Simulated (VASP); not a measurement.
# Al16Si (a cell with a defect) in VASP: a series of runs

Aim: see how the results for Al16Si (a cell with a defect) move with the level of theory and the settings. Levels: PBEsol, r2SCAN, PBE. Tasks: single point.

All numbers are computed with VASP 6.6.1; they aren't measurements. Logs are shortened: lines on timing, memory, paths and dates and some standing lists are left out, and cuts for length are marked.

## 1. The cell of the first run

The cell holds a defect, 17 atoms: a = 6.996 Å, b = 6.996 Å, c = 6.996 Å, α = 109.47°, β = 109.47°, γ = 109.47°.

## 2. Single point, PBEsol

File INCAR:

```
SYSTEM = Al16Si
PREC = Accurate ; ENCUT = 400
EDIFF = 1E-6 ; ISMEAR = 1
SIGMA = 0.1 ; LREAL = .False.
LASPH = .True. ; NELM = 120
ALGO = Normal ; ISIF = 2
LWAVE = .False. ; LCHARG = .False.
GGA = PS ; NBANDS = 40
GGA_COMPAT = .False.
```

File KPOINTS:

```
Automatic mesh
0
Gamma
  3 3 3
  0 0 0
```

File POSCAR:

```
Al16Si
1.0
   -4.0389296000      4.0389296000      4.0389296000
    4.0389296000     -4.0389296000      4.0389296000
    4.0389296000      4.0389296000     -4.0389296000
Al Si
16 1
Direct
    0.0139532800      0.0131624700      0.0133212500
    0.0015796800      0.2542883400      0.7693630800
   -0.0111041000      0.5001176600      0.5003833900
    0.0002356600      0.7533082400      0.2685068400
    0.2322251000     -0.0148160300      0.7323112100
    0.1706580200      0.2079305300      0.5005388900
    0.2462211200      0.5277412300      0.2452706500
    0.2693400000      0.7537133900     -0.0003409800
    0.5010122700      0.0317129300      0.5004122300
    0.5015389700      0.2088734300      0.1705533000
    0.5009539500      0.5001121000     -0.0122767100
    0.5015081500      0.7827163900      0.7556570400
    0.7327235200     -0.0148479700      0.2315084500
    0.7701040900      0.2545088300      0.0010109000
    0.8310986200      0.5390335100      0.8301553800
    0.7562292100      0.7821925700      0.5005933700
    0.5001999000      0.4339581700      0.5000896000
```

Potentials or basis: VASP PAW PBE potentials, release 64 (Al, Si).

Run with:

```console
cat potpaw_PBE.64/Al/POTCAR potpaw_PBE.64/Si/POTCAR > POTCAR
mpirun -np 1 vasp_std > vasp.out
```

OUTCAR:

```text
SYSTEM = Al16Si
   PREC = Accurate
   ENCUT = 400
   EDIFF = 1E-6
   ISMEAR = 1
   LREAL = .False.
   LASPH = .True.
   NELM = 120
   ISIF = 2
   GGA = PS

 ion  position               nearest neighbor table
   1  0.014  0.013  0.013-  15 2.74   2 2.77  14 2.77   6 2.84  10 2.85   5 2.86  13 2.86  12 2.93
                            16 2.93   8 2.94   4 2.94   7 2.95
   2  0.002  0.254  0.769-   6 2.52  15 2.63  14 2.65  16 2.71   7 2.73   1 2.77  11 2.86   8 2.86
                             5 2.86   9 2.87   3 2.94  13 3.07
   3  0.989  0.500  0.500-   6 2.74   5 2.77   4 2.77  10 2.84  15 2.85   8 2.86  14 2.86   7 2.93
                            12 2.93   2 2.94  13 2.94  16 2.95
   4  0.000  0.753  0.269-  15 2.53   6 2.63   5 2.65   7 2.70  16 2.73   3 2.77  14 2.86  11 2.86
                            13 2.86   9 2.87   1 2.94   8 3.07
   5  0.232  0.985  0.732-  10 2.53   6 2.63   4 2.65  12 2.70  16 2.73   3 2.77   8 2.86   1 2.86
                             2 2.86   9 2.87  11 2.94  14 3.07
   6  0.171  0.208  0.501-  17 2.32   2 2.52  13 2.52   5 2.63   4 2.63   3 2.74  11 2.84   1 2.84
                             9 2.96  12 3.31   7 3.31
   7  0.246  0.528  0.245-  17 2.49   8 2.70   4 2.70   2 2.73  14 2.73   9 2.88  16 2.91  12 2.92
                            11 2.93   3 2.93   1 2.95  10 3.31   6 3.31
   8  0.269  0.754  1.000-  15 2.53  10 2.63  13 2.65   7 2.70  12 2.73  11 2.77   5 2.86   3 2.86
                             2 2.86   9 2.87   1 2.94   4 3.07
   9  0.501  0.032  0.500-  17 2.82   2 2.87  14 2.87  13 2.87   5 2.87   8 2.87   4 2.87   7 2.88
                            12 2.88  16 2.88   6 2.96  10 2.96  15 2.96
  10  0.502  0.209  0.171-  17 2.32  14 2.53   5 2.53  13 2.63   8 2.63  11 2.74   3 2.84   1 2.85
                             9 2.96  16 3.30   7 3.31
  11  0.501  0.500  0.988-  10 2.74  13 2.77   8 2.77   6 2.84  15 2.85   4 2.86   2 2.86   7 2.93
                            16 2.94  14 2.94   5 2.94  12 2.95
  12  0.502  0.783  0.756-  17 2.49  14 2.70   5 2.70  13 2.73   8 2.73   9 2.88  16 2.91   7 2.92
                             1 2.93   3 2.93  11 2.95  15 3.30   6 3.31
  13  0.733  0.985  0.232-   6 2.52  10 2.63   8 2.65  16 2.71  12 2.73  11 2.77   4 2.86   1 2.86
                            14 2.86   9 2.87   3 2.94   2 3.07
  14  0.770  0.255  0.001-  10 2.53  15 2.63   2 2.65  12 2.70   7 2.73   1 2.77   4 2.86   3 2.86
                            13 2.86   9 2.87  11 2.94   5 3.07
  15  0.831  0.539  0.830-  17 2.32   8 2.53   4 2.53   2 2.63  14 2.63   1 2.74   3 2.85  11 2.85
                             9 2.96  16 3.30  12 3.30
  16  0.756  0.782  0.501-  17 2.49  13 2.71   2 2.71   5 2.73   4 2.73   9 2.88  12 2.91   7 2.91
                             1 2.93  11 2.94   3 2.95  15 3.30  10 3.30
  17  0.500  0.434  0.500-   6 2.32  10 2.32  15 2.32   7 2.49  12 2.49  16 2.49   9 2.82

  LATTYP: Found a body centered cubic cell.
 ALAT       =     8.0778592000

  Lattice vectors:

 A1 = (  -4.0389296000,   4.0389296000,   4.0389296000)
[... 163 lines left out ...]
   ISMEAR =     1;   SIGMA  =   0.10  broadening in eV -4-tet -1-fermi 0-gaus
   EFERMI_NEDOS =   21; number of points for ismear=-14 and -15
   IALGO  =     38    algorithm
   IMIX   =      4    mixing-type and parameters
     AMIX     =   0.40;   BMIX     =  1.00
     AMIX_MAG =   1.60;   BMIX_MAG =  1.00
  volume/ion in A,a.u.               =      15.50       104.62
  Fermi-wavevector in a.u.,A,eV,Ry     =   0.953066  1.801034 12.358646  0.908335
  Thomas-Fermi vector in A             =   2.081687
   LORBIT       =      0    0 simple, 1 ext, 2 COOP (PROOUT), +10 PAW based schemes
   GGA     = PS    functional components
   LHFCALC =     F    Hartree Fock is set to
   AEXX    =    0.0000 exact exchange contribution
   IVDW    =     0    specifies the selected vdW correction
   LEPSILON=     F    determine dielectric tensor
   LRPA    =     F    only Hartree local field effects (RPA)
 non-spin polarized calculation
 Methfessel and Paxton  Order N= 1 SIGMA  =   0.10
  energy-cutoff  :      400.00
  volume of cell :      263.55
 maximum number of plane-waves:      4785
 NGX is ok and might be reduce to    48

 number of electron      52.0000000 magnetization

 Free energy of the ion-electron system (eV)
  ---------------------------------------------------
  ext. energy  EPLUGINS =         0.00000000
  ---------------------------------------------------
  free energy    TOTEN  =       -68.49935025 eV

  energy without entropy =      -68.49147564  energy(sigma->0) =      -68.49672538

 E-fermi :   8.8509     XC(G=0): -10.4876

 val. band max:        8.8380350047   @ k =   0.0000   0.0000   0.3333
 cond. band min:       8.8701081836   @ k =   0.3333   0.3333  -0.3333
 fundamental gap:      0.0320731789
 Fermi energy:         8.8509092401

 k-point     1 :       0.0000    0.0000    0.0000
  band No.  band energies     occupation
      1      -3.2427      2.00000
      2      -0.4644      2.00000
      3       0.9783      2.00000
      4       0.9808      2.00000
      5       1.3200      2.00000
      6       1.4659      2.00000
[... 563 lines left out ...]
     37      11.3613      0.00000
     38      11.3646      0.00000
 [bands above 38 left out]

------------------------ aborting loop because EDIFF is reached ----------------------------------------

  FORCE on cell =-STRESS in cart. coord.  units (eV):
  Direction    XX          YY          ZZ          XY          YZ          ZX
  --------------------------------------------------------------------------------------
  -------------------------------------------------------------------------------------
  Total       14.3208760     14.3097049     14.3485600      2.0176628      2.0478722     -2.0635193
  in kB       87.0605339     86.9926214     87.2288327     12.2659254     12.4495766    -12.5446997
  external PRESSURE =      87.0939960 kB  Pullay stress =       0.0000000 kB

 VOLUME and BASIS-vectors are now :
 -----------------------------------------------------------------------------
  energy-cutoff  :      400.00
  volume of cell :      263.55
      direct lattice vectors                 reciprocal lattice vectors
    -4.038929600  4.038929600  4.038929600     0.000000000  0.123795176  0.123795176
     4.038929600 -4.038929600  4.038929600     0.123795176  0.000000000  0.123795176
     4.038929600  4.038929600 -4.038929600     0.123795176  0.123795176  0.000000000

 POSITION                                       TOTAL-FORCE (eV/Angst)
 -----------------------------------------------------------------------------------
      0.05061      0.05700      0.05572         0.001937      0.006499      0.001325
      4.12808      2.08673     -2.07397         0.001095     -0.000083      0.000816
      0.04687      3.99515      3.99301         0.001609     -0.001804     -0.007605
      4.12609     -1.95713      1.95903        -0.000352     -0.001764     -0.001743
      5.99890     -0.08339      1.95928         0.001227      0.000558     -0.002229
      2.17218      1.87110     -0.49255        -0.001642      0.002291      0.007825
[... 9 lines left out ...]
      2.12673      1.91700      4.19172        -0.004264      0.003953     -0.008036
      1.75228      2.28737      1.75317         0.005716     -0.004913      0.008122
 -----------------------------------------------------------------------------------
    total drift:                                0.000039     -0.000036      0.000040

  FREE ENERGIE OF THE ION-ELECTRON SYSTEM (eV)
  ---------------------------------------------------
  free  energy   TOTEN  =       -68.4993502484 eV

  energy  without entropy=      -68.4914756392  energy(sigma->0) =      -68.49672538
```

OSZICAR:

```text
N       E                     dE             d eps       ncg     rms          rms(c)
DAV:   1     0.507952249822E+02    0.50795E+02   -0.15676E+04  1120   0.844E+02
DAV:   2    -0.638705594749E+02   -0.11467E+03   -0.10779E+03  1344   0.127E+02
DAV:   3    -0.693823371300E+02   -0.55118E+01   -0.53502E+01  1424   0.238E+01
DAV:   4    -0.694630079608E+02   -0.80671E-01   -0.80418E-01  1344   0.322E+00
DAV:   5    -0.694640623247E+02   -0.10544E-02   -0.10541E-02  1400   0.390E-01    0.758E+00
DAV:   6    -0.687372535109E+02    0.72681E+00   -0.80322E-01  1352   0.284E+00    0.418E+00
DAV:   7    -0.685217412864E+02    0.21551E+00   -0.49242E-01  1408   0.212E+00    0.114E+00
DAV:   8    -0.685016411120E+02    0.20100E-01   -0.40356E-02  1312   0.736E-01    0.554E-01
DAV:   9    -0.684995463347E+02    0.20948E-02   -0.41483E-03  1344   0.232E-01    0.278E-01
DAV:  10    -0.684994182898E+02    0.12804E-03   -0.41320E-04  1400   0.687E-02    0.110E-01
DAV:  11    -0.684993510316E+02    0.67258E-04   -0.78334E-05  1336   0.319E-02    0.298E-02
DAV:  12    -0.684993502484E+02    0.78323E-06   -0.47925E-06  1256   0.824E-03
   1 F= -.68499350E+02 E0= -.68496725E+02  d E =-.787461E-02
```

Wall time 3.3 min (1 thread of Intel Xeon 8259CL, shared host); peak memory 0.34 GiB.

What came out:

| Quantity | Value |
| --- | --- |
| Free energy | -68.4994 eV |
| Pressure | 8.7 GPa |
| Largest force | 0.015 eV/Å |
| Band gap on the k mesh | zero (bands 26 and 27 overlap by 1.27 eV) |

Forces on the atoms (eV/Å):
```
Al   0.002  0.006  0.001
Al   0.001  0.000  0.001
Al   0.002 -0.002 -0.008
Al   0.000 -0.002 -0.002
Al   0.001  0.001 -0.002
Al  -0.002  0.002  0.008
Al  -0.003  0.007 -0.004
Al  -0.001 -0.001  0.001
Al   0.008 -0.008  0.010
Al   0.007  0.003 -0.003
Al  -0.006 -0.002  0.003
Al  -0.007  0.003 -0.004
Al  -0.001 -0.002  0.001
Al   0.001  0.001  0.001
Al  -0.003 -0.008 -0.003
Al  -0.004  0.004 -0.008
Si   0.006 -0.005  0.008
```

Caveat: the k points lie up to 0.37 Å⁻¹ apart, too coarse for converged energies and pressures of a metal; the PAW data sets were made with another functional, which shifts forces and pressure a little.

## 3. Single point, r2SCAN

POSCAR is that of step 2.

File INCAR.step1:

```
SYSTEM = Al16Si
PREC = Accurate
ENCUT = 440
ISMEAR = 1
SIGMA = 0.1
LREAL = .False.
LASPH = .True.
NELM = 120
NBANDS = 40
GGA = PE
ALGO = Normal
EDIFF = 1E-5
LWAVE = .True.
LCHARG = .False.
GGA_COMPAT = .False.
```

File INCAR.step2:

```
SYSTEM = Al16Si
PREC = Accurate
ENCUT = 440
EDIFF = 1E-6
ISMEAR = 1
SIGMA = 0.1
LREAL = .False.
LASPH = .True.
NELM = 120
ALGO = Normal
ISIF = 2
LWAVE = .False.
LCHARG = .False.
METAGGA = R2SCAN
LMIXTAU = .True.
NBANDS = 40
ISTART = 1
GGA_COMPAT = .False.
```

KPOINTS is that of step 2.

Potentials or basis: VASP PAW PBE potentials, release 64 (Al, Si).

Run with:

```console
cat potpaw_PBE.64/Al/POTCAR potpaw_PBE.64/Si/POTCAR > POTCAR
cp INCAR.step1 INCAR
mpirun -np 1 vasp_std > vasp.out
cp INCAR.step2 INCAR
mpirun -np 1 vasp_std > vasp.out
```

It took 12 min on 1 thread of Intel Xeon 8259CL, shared host; peak memory 0.38 GiB.

Results (log left out):

* Free energy: -113.4589 eV
* Pressure: 7.4 GPa
* Largest force: 0.059 eV/Å
* Band gap on the k mesh: zero (bands 26 and 27 overlap by 1.28 eV)

Forces in eV/Å, atoms in the order of the input:
```
Al  -0.008 -0.006 -0.009
Al  -0.016  0.000  0.030
Al  -0.008  0.008  0.005
Al  -0.017 -0.031 -0.002
Al   0.030  0.018 -0.003
Al  -0.022  0.023  0.048
Al   0.012  0.011  0.011
Al  -0.002 -0.029 -0.015
Al  -0.011  0.011 -0.009
Al   0.048  0.023 -0.023
Al   0.006  0.008 -0.007
Al  -0.011 -0.012  0.011
Al  -0.001  0.016  0.030
Al   0.030  0.002 -0.016
Al  -0.023 -0.049 -0.024
Al   0.011 -0.011 -0.012
Si  -0.018  0.018 -0.016
```

Stress tensor (GPa, compression positive):
```
 7.35  1.28 -1.31
 1.28  7.35  1.30
-1.31  1.30  7.37
```

Levels at points of the mesh, in eV from the Fermi level:
| k point | band 23 | band 24 | band 25 | band 26 | band 27 | band 28 |
| --- | --- | --- | --- | --- | --- | --- |
| (0.00, 0.00, 0.00) | 0.42 | 0.42 | 0.44 | 0.74 | 0.75 | 0.76 |

Caveat: the k points lie up to 0.37 Å⁻¹ apart, too coarse for converged energies and pressures of a metal; the PAW data sets were made with another functional, which shifts forces and pressure a little.

## 4. Single point, PBE

File INCAR:

```
PREC = Accurate ; ENCUT = 400
EDIFF = 1E-6 ; ISMEAR = 1
SIGMA = 0.1 ; LREAL = F
LASPH = T ; NELM = 120
ALGO = Normal ; ISIF = 2
LWAVE = F ; LCHARG = T
GGA = PE ; LELF = T
LVHAR = T ; NBANDS = 40
GGA_COMPAT = F
```

File KPOINTS:

```
regular mesh
0
Gamma
  3 3 3
```

File POSCAR:

```
Al16Si
1.0
   -4.0389296000      4.0389296000      4.0389296000
    4.0389296000     -4.0389296000      4.0389296000
    4.0389296000      4.0389296000     -4.0389296000
Al Si
16 1
Direct
    0.0139532764      0.0131624651      0.0133212542
    0.0015796764      0.2542883433      0.7693630768
   -0.0111040993      0.5001176578      0.5003833939
    0.0002356576      0.7533082401      0.2685068398
    0.2322251042     -0.0148160267      0.7323112110
    0.1706580211      0.2079305331      0.5005388908
    0.2462211217      0.5277412281      0.2452706519
    0.2693400000      0.7537133907     -0.0003409844
    0.5010122742      0.0317129271      0.5004122279
    0.5015389717      0.2088734320      0.1705532989
    0.5009539470      0.5001120980     -0.0122767054
    0.5015081532      0.7827163937      0.7556570397
    0.7327235233     -0.0148479742      0.2315084509
    0.7701040909      0.2545088329      0.0010108991
    0.8310986195      0.5390335093      0.8301553799
    0.7562292052      0.7821925700      0.5005933658
    0.5001998966      0.4339581716      0.5000896034
```

Run with:

```console
cat potpaw_PBE.64/Al/POTCAR potpaw_PBE.64/Si/POTCAR > POTCAR
mpirun -np 1 vasp_std > vasp.out
```

Wall time 88 s (1 thread of Intel Xeon (Emerald Rapids), shared host); peak memory 0.35 GiB.

The run converged. Its results:

- Free energy: -62.4057 eV
- Pressure: 10.3 GPa
- Largest force: 0.007 eV/Å
- Band gap on the k mesh: zero (bands 26 and 27 overlap by 1.27 eV)

Forces in eV/Å, atoms in the order of the input:
```
Al   0.000 -0.002 -0.001
Al   0.001  0.000  0.000
Al   0.000  0.000  0.000
Al  -0.001 -0.001 -0.002
Al   0.001  0.001 -0.002
Al   0.000  0.001  0.006
Al   0.000 -0.001 -0.001
Al  -0.001  0.000  0.001
Al  -0.001  0.001  0.001
Al   0.006  0.002 -0.001
Al   0.002  0.000  0.001
Al   0.001  0.000 -0.001
Al   0.000 -0.002  0.000
Al   0.001  0.001  0.000
Al  -0.002 -0.006 -0.002
Al  -0.001  0.001  0.000
Si  -0.003  0.003  0.000
```

Stress tensor (GPa, compression positive):
```
10.34  1.23 -1.26
 1.23 10.34  1.25
-1.26  1.25 10.36
```

Levels at points of the mesh, in eV from the Fermi level:
```
           k point  band 22  band 23  band 24  band 25  band 26  band 27  band 28  band 29
(0.00, 0.00, 0.00)    -0.60     0.43     0.43     0.45     0.75     0.75     0.78     0.95
```

Caveat: the k points lie up to 0.37 Å⁻¹ apart, too coarse for converged energies and pressures of a metal.

## 5. The runs side by side

```csv
level,cutoff (eV),gap on the mesh (eV),pressure (GPa),largest force (eV/Å)
PBEsol,400,none,8.7,0.01
r2SCAN,440,none,7.4,0.06
PBE,400,none,10.3,0.01
```

Alike in all rows: task single point; potentials or basis VASP PAW PBE potentials, release 64 (Al, Si); no spin polarisation; cell as given; k mesh 3 × 3 × 3; smearing methfessel-paxton 0.1 eV.

Caveats: all runs use coarse meshes; the PAW data sets were made with another functional, which shifts forces and pressure a little (at least some runs).

Total energies depend on the potentials used, so only differences within one code and one set of settings carry meaning.

The gap in the log of VASP goes by the Fermi energy; the results here count the filled bands.